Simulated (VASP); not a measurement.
# Mo4WS8 in VASP: single point with PBEsol

Aim: the single point of Mo4WS8 with PBEsol.

Everything below comes from runs of VASP 6.6.1. Logs are shortened: lines on timing, memory, paths and dates and some standing lists are left out, and cuts for length are marked.

**1. The cell of the first run**

The cell holds a slab with vacuum, 13 atoms: a = 6.360 Å, b = 6.360 Å, c = 16.150 Å, α = 90.00°, β = 90.00°, γ = 120.00°.

**2. Single point, PBEsol**

INCAR

```
SYSTEM = Mo4WS8
ALGO = Normal
EDIFF = 1E-6
ENCUT = 400
GGA = PS
GGA_COMPAT = .FALSE.
ISIF = 2
ISMEAR = -1
LASPH = .TRUE.
LCHARG = .FALSE.
LREAL = .FALSE.
LWAVE = .FALSE.
NBANDS = 71
NELM = 120
NELMDL = -8
PREC = Accurate
SIGMA = 0.05
```

KPOINTS

```
k-points
0
G
  3 3 1
  0 0 0
```

POSCAR

```
Mo4WS8
1.0
    6.3600000000      0.0000000000      0.0000000000
   -3.1800000000      5.5079220000      0.0000000000
    0.0000000000      0.0000000000     16.1500000000
Mo S W
4 8 1
Direct
   -0.0088592440     -0.0036552805      0.1603911455
   -0.0337981627      0.4888476997      0.1474991331
    0.4899940929      0.0027988777      0.1595996904
    0.4749742020      0.4925298506      0.1635024768
    0.3127062967      0.1420176248      0.2641958514
    0.3231685048      0.1696574498      0.0658164087
    0.4826780389      0.7246938137      0.3653274303
    0.3216048939      0.6649053854      0.0649424149
    0.8391875841      0.1809858600      0.2526756037
    0.8188849130      0.1464151090      0.0594734985
    0.8238009447      0.6631717007      0.2561547368
    0.7998869677      0.6679578977      0.0623619195
    0.2250284754      0.6988670137      0.2758921362
```

Potentials or basis: VASP PAW PBE potentials, release 64 (Mo_sv, S, W_sv).

Launch:

```bash
$ cat potpaw_PBE.64/Mo_sv/POTCAR potpaw_PBE.64/S/POTCAR potpaw_PBE.64/W_sv/POTCAR > POTCAR
$ mpirun -np 1 vasp_std > vasp.out
```

OUTCAR:

```text
SYSTEM = Mo4WS8
   EDIFF = 1E-6
   ENCUT = 400
   GGA = PS
   ISIF = 2
   ISMEAR = -1
   LASPH = .TRUE.
   LREAL = .FALSE.
   NELM = 120
   NELMDL = -8
   PREC = Accurate

 ion  position               nearest neighbor table
   1  0.991  0.996  0.160-   9 2.38   6 2.38  11 2.40  12 2.41  10 2.41   5 2.44   4 3.12   3 3.15
                             2 3.16   3 3.21   2 3.22   4 3.24  13 3.48
   2  0.966  0.489  0.147-  12 2.35  10 2.37   8 2.37   9 2.41  11 2.48  13 2.57   3 3.07   4 3.15
                             1 3.16   1 3.22   4 3.23   3 3.31
   3  0.490  0.003  0.160-   6 2.38   8 2.41   5 2.43  10 2.43   9 2.44  13 2.62   2 3.07   1 3.15
                             4 3.16   4 3.20   1 3.21   2 3.31
   4  0.475  0.493  0.164-   6 2.38   8 2.40  12 2.42  11 2.44   5 2.53  13 3.10   1 3.12   2 3.15
                             3 3.16   3 3.20   2 3.23   1 3.24
   5  0.313  0.142  0.264-   3 2.43   1 2.44   4 2.53  13 2.59
   6  0.323  0.170  0.066-   4 2.38   3 2.38   1 2.38
   7  0.483  0.725  0.365-  13 2.13
   8  0.322  0.665  0.065-   2 2.37   4 2.40   3 2.41
   9  0.839  0.181  0.253-   1 2.38   2 2.41   3 2.44  13 2.99
  10  0.819  0.146  0.059-   2 2.37   1 2.41   3 2.43
  11  0.824  0.663  0.256-   1 2.40   4 2.44  13 2.47   2 2.48
  12  0.800  0.668  0.062-   2 2.35   1 2.41   4 2.42
  13  0.225  0.699  0.276-   7 2.13  11 2.47   2 2.57   5 2.59   3 2.62   9 2.99   4 3.10   1 3.48

  LATTYP: Found a hexagonal cell.
 ALAT       =     6.3600000000
 C/A-ratio  =     2.5393081761

  Lattice vectors:

 A1 = (   6.3600000000,   0.0000000000,   0.0000000000)
 A2 = (  -3.1800000000,   5.5079220000,   0.0000000000)
 A3 = (   0.0000000000,   0.0000000000,  16.1500000000)

Analysis of symmetry for initial positions (statically):
=====================================================================
 Subroutine PRICEL returns:
 Original cell was already a primitive cell.

 Routine SETGRP: Setting up the symmetry group for a
 hexagonal supercell.

 Subroutine GETGRP returns: Found  1 space group operations
 (whereof  1 operations were pure point group operations)
 out of a pool of 24 trial point group operations.

The static configuration has the point symmetry C_1 .

Analysis of symmetry for dynamics (positions and initial velocities):
=====================================================================
 Subroutine PRICEL returns:
 Original cell was already a primitive cell.

 Routine SETGRP: Setting up the symmetry group for a
 hexagonal supercell.

 Subroutine GETGRP returns: Found  1 space group operations
 (whereof  1 operations were pure point group operations)
 out of a pool of 24 trial point group operations.

The dynamic configuration has the point symmetry C_1 .

 Subroutine INISYM returns: Found  1 space group operations
 (whereof  1 operations are pure point group operations),
 and found     1 'primitive' translations

----------------------------------------------------------------------------------------

                                     Primitive cell

  volume of cell :     565.7407

  direct lattice vectors                    reciprocal lattice vectors
     6.360000000  0.000000000  0.000000000     0.157232704  0.090778337  0.000000000
    -3.180000000  5.507922000  0.000000000     0.000000000  0.181556674  0.000000000
     0.000000000  0.000000000 16.150000000     0.000000000  0.000000000  0.061919505

  length of vectors
     6.360000000  6.360000374 16.150000000     0.181556685  0.181556674  0.061919505

  position of ions in fractional coordinates (direct lattice)
     0.991140756  0.996344720  0.160391146
     0.966201837  0.488847700  0.147499133
     0.489994093  0.002798878  0.159599690
     0.474974202  0.492529851  0.163502477
     0.312706297  0.142017625  0.264195851
     0.323168505  0.169657450  0.065816409
     0.482678039  0.724693814  0.365327430
     0.321604894  0.664905385  0.064942415
     0.839187584  0.180985860  0.252675604
     0.818884913  0.146415109  0.059473498
     0.823800945  0.663171701  0.256154737
     0.799886968  0.667957898  0.062361919
     0.225028475  0.698867014  0.275892136

  ion indices of the primitive-cell ions
   primitive index   ion index
                 1           1
                 2           2
                 3           3
                 4           4
                 5           5
                 6           6
                 7           7
                 8           8
                 9           9
                10          10
                11          11
                12          12
                13          13

----------------------------------------------------------------------------------------

 KPOINTS: k-points

Automatic generation of k-mesh.
 Grid dimensions read from file:
 generate k-points for:    3    3    1

 Generating k-lattice:

  Cartesian coordinates                     Fractional coordinates (reciprocal lattice)
     0.052410901  0.030259446  0.000000000     0.333333333  0.000000000  0.000000000
     0.000000000  0.060518891  0.000000000     0.000000000  0.333333333  0.000000000
     0.000000000  0.000000000  0.061919505     0.000000000  0.000000000  1.000000000

  Length of vectors
     0.060518895  0.060518891  0.061919505

  Shift w.r.t. Gamma in fractional coordinates (k-lattice)
     0.000000000  0.000000000  0.000000000

 Subroutine IBZKPT returns following result:
 ===========================================

 Found      5 irreducible k-points:

 Following reciprocal coordinates:
            Coordinates               Weight
  0.000000  0.000000  0.000000      1.000000
  0.333333  0.000000  0.000000      2.000000
  0.000000  0.333333  0.000000      2.000000
 -0.333333  0.333333  0.000000      2.000000
  0.333333  0.333333  0.000000      2.000000
   k-points           NKPTS =      5   k-points in BZ     NKDIM =      5   number of bands    NBANDS=     71
   number of dos      NEDOS =    301   number of ions     NIONS =     13
   total plane-waves  NPLWV = 190512
   dimension x,y,z NGX =    42 NGY =   42 NGZ =  108
   dimension x,y,z NGXF=    84 NGYF=   84 NGZF=  216
   ions per type =               4   8   1
   NGX,Y,Z   is equivalent  to a cutoff of  10.98, 10.98, 11.12 a.u.
   NGXF,Y,Z  is equivalent  to a cutoff of  21.96, 21.96, 22.23 a.u.
 SYSTEM =  Mo4WS8
   PREC   = accura    normal or accurate (medium, high low for compatibility)
   ISTART =      0    job   : 0-new  1-cont  2-samecut
   ICHARG =      2    charge: 1-file 2-atom 10-const
   ISPIN  =      1    spin polarized calculation?
   LNONCOLLINEAR =      F non collinear calculations
   LSORBIT =      F    spin-orbit coupling
   LASPH  =      T    aspherical Exc in radial PAW
   ENCUT  =  400.0 eV  29.40 Ry    5.42 a.u.  10.37 10.37 26.34*2*pi/ulx,y,z
   NELM   =    120;   NELMIN=  2; NELMDL= -8     # of ELM steps
   EDIFF  = 0.1E-05   stopping-criterion for ELM
   LREAL  =      F    real-space projection
   EDIFFG = 0.1E-04   stopping-criterion for IOM
   NSW    =      0    number of steps for IOM
   IBRION =     -1    ionic relax: 0-MD 1-quasi-New 2-CG
   NFREE  =      0    steps in history (QN), initial steepest desc. (CG)
   ISIF   =      2    stress and relaxation
   ISYM   =      2    0-nonsym 1-usesym 2-fastsym
   POTIM  = 0.5000    time-step for ionic-motion
   TEBEG  =    0.0;   TEEND  =   0.0 temperature during run
   PSTRESS=    0.0 pullay stress
   NELECT =     118.0000    total number of electrons
   NUPDOWN=      -1.0000    fix difference up-down
   EMIN   =  10.00;   EMAX   =-10.00  energy-range for DOS
   EFERMI =   0.00;   METHOD = LEGACY
   ISMEAR =    -1;   SIGMA  =   0.05  broadening in eV -4-tet -1-fermi 0-gaus
   EFERMI_NEDOS =   21; number of points for ismear=-14 and -15
   IALGO  =     38    algorithm
   IMIX   =      4    mixing-type and parameters
     AMIX     =   0.40;   BMIX     =  1.00
     AMIX_MAG =   1.60;   BMIX_MAG =  1.00
  volume/ion in A,a.u.               =      43.52       293.68
  Fermi-wavevector in a.u.,A,eV,Ry     =   0.970874  1.834686 12.824811  0.942597
  Thomas-Fermi vector in A             =   2.101045
   LORBIT       =      0    0 simple, 1 ext, 2 COOP (PROOUT), +10 PAW based schemes
   GGA     = PS    functional components
   LHFCALC =     F    Hartree Fock is set to
   AEXX    =    0.0000 exact exchange contribution
   IVDW    =     0    specifies the selected vdW correction
   LEPSILON=     F    determine dielectric tensor
   LRPA    =     F    only Hartree local field effects (RPA)
 non-spin polarized calculation
  energy-cutoff  :      400.00
  volume of cell :      565.74
 maximum number of plane-waves:     10295
 NGX is ok and might be reduce to    42
   NGX = 21   NGY = 21   NGZ = 53

 number of electron     118.0000005 magnetization

 Free energy of the ion-electron system (eV)
  ---------------------------------------------------
  ext. energy  EPLUGINS =         0.00000000
  ---------------------------------------------------
  free energy    TOTEN  =      -103.07068095 eV

  energy without entropy =     -103.06956159  energy(sigma->0) =     -103.07012127

 E-fermi :   0.1597     XC(G=0):  -5.2529

 val. band max:       -0.1435382316   @ k =   0.0000   0.0000   0.0000
 cond. band min:       0.4542699937   @ k =   0.3333   0.0000   0.0000
 fundamental gap:      0.5978082253
 Fermi energy:         0.1597049104

 k-point     1 :       0.0000    0.0000    0.0000
  band No.  band energies     occupation
      1     -74.3097      2.00000
      2     -61.5179      2.00000
      3     -61.3526      2.00000
      4     -61.2710      2.00000
      5     -61.0804      2.00000
      6     -38.7459      2.00000
[... 63 lines left out ...]
     70       2.2916      0.00000
     71       2.5525      0.00000
[... 294 lines left out ...]
     70       2.2822      0.00000
     71       2.3863      0.00000

------------------------ aborting loop because EDIFF is reached ----------------------------------------

  FORCE on cell =-STRESS in cart. coord.  units (eV):
  Direction    XX          YY          ZZ          XY          YZ          ZX
  --------------------------------------------------------------------------------------
  -------------------------------------------------------------------------------------
  Total       -6.6810128     -6.9067765      1.8227094      1.8615833      0.7303147      0.1641146
  in kB      -18.9206244    -19.5599869      5.1619119      5.2720029      2.0682509      0.4647724
  external PRESSURE =     -11.1062331 kB  Pullay stress =       0.0000000 kB

 VOLUME and BASIS-vectors are now :
 -----------------------------------------------------------------------------
  energy-cutoff  :      400.00
  volume of cell :      565.74
      direct lattice vectors                 reciprocal lattice vectors
     6.360000000  0.000000000  0.000000000     0.157232704  0.090778337  0.000000000
    -3.180000000  5.507922000  0.000000000     0.000000000  0.181556674  0.000000000
     0.000000000  0.000000000 16.150000000     0.000000000  0.000000000  0.061919505

 POSITION                                       TOTAL-FORCE (eV/Angst)
 -----------------------------------------------------------------------------------
      3.13528      5.48779      2.59032        -0.025652     -0.113857      0.010611
      4.59051      2.69253      2.38211        -0.096266     -0.095537     -0.110339
      3.10746      0.01542      2.57753         0.131504      0.009613     -0.136640
      1.45459      2.71282      2.64057        -0.062295     -0.022972      0.004239
      1.53720      0.78222      4.26676         0.017803     -0.261658      0.129891
      1.51584      0.93446      1.06294        -0.084914     -0.043609     -0.015855
      0.76531      3.99156      5.90004        -0.080270     -0.352215      0.850109
     -0.06899      3.66225      1.04882        -0.010165     -0.049429     -0.078569
      4.76170      0.99686      4.08071        -0.048576     -0.032492     -0.055494
      4.74251      0.80644      0.96050         0.136948     -0.046597     -0.083896
      3.13049      3.65270      4.13690        -0.156482     -0.145849      0.037567
      2.96317      3.67906      1.00714        -0.074887     -0.063087     -0.002258
     -0.79122      3.84930      4.45566         0.353251      1.217689     -0.549367
 -----------------------------------------------------------------------------------
    total drift:                               -0.000606     -0.000205     -0.000280

  FREE ENERGIE OF THE ION-ELECTRON SYSTEM (eV)
  ---------------------------------------------------
  free  energy   TOTEN  =      -103.0706809463 eV

  energy  without entropy=     -103.0695615882  energy(sigma->0) =     -103.07012127
```

Run time: 7.4 min. Hardware: 1 thread of Intel Xeon 6975P-C, shared host; peak memory 0.48 GiB.

Results:

```yaml
Free_energy: -103.0707 eV
Largest_force: 1.382 eV/Å
Band_gap_on_the_k_mesh: 0.60 eV, indirect (least direct gap 0.68 eV)
```

Forces on the atoms (eV/Å):
```
Mo  -0.026 -0.114  0.011
Mo  -0.096 -0.096 -0.110
Mo   0.132  0.010 -0.137
Mo  -0.062 -0.023  0.004
S    0.018 -0.262  0.130
S   -0.085 -0.044 -0.016
S   -0.080 -0.352  0.850
S   -0.010 -0.049 -0.079
S   -0.049 -0.032 -0.055
S    0.137 -0.047 -0.084
S   -0.156 -0.146  0.038
S   -0.075 -0.063 -0.002
W    0.353  1.218 -0.549
```

Levels at points of the mesh, in eV from the valence-band top:
```
           k point  band 57  band 58  band 59  band 60  band 61  band 62
(0.00, 0.00, 0.00)    -0.90    -0.55     0.00     0.82     1.03     1.16
```

Caveat: the PAW data sets were made with another functional, which shifts forces and pressure a little; spin-orbit coupling is left out, which moves the levels of the heavy elements.
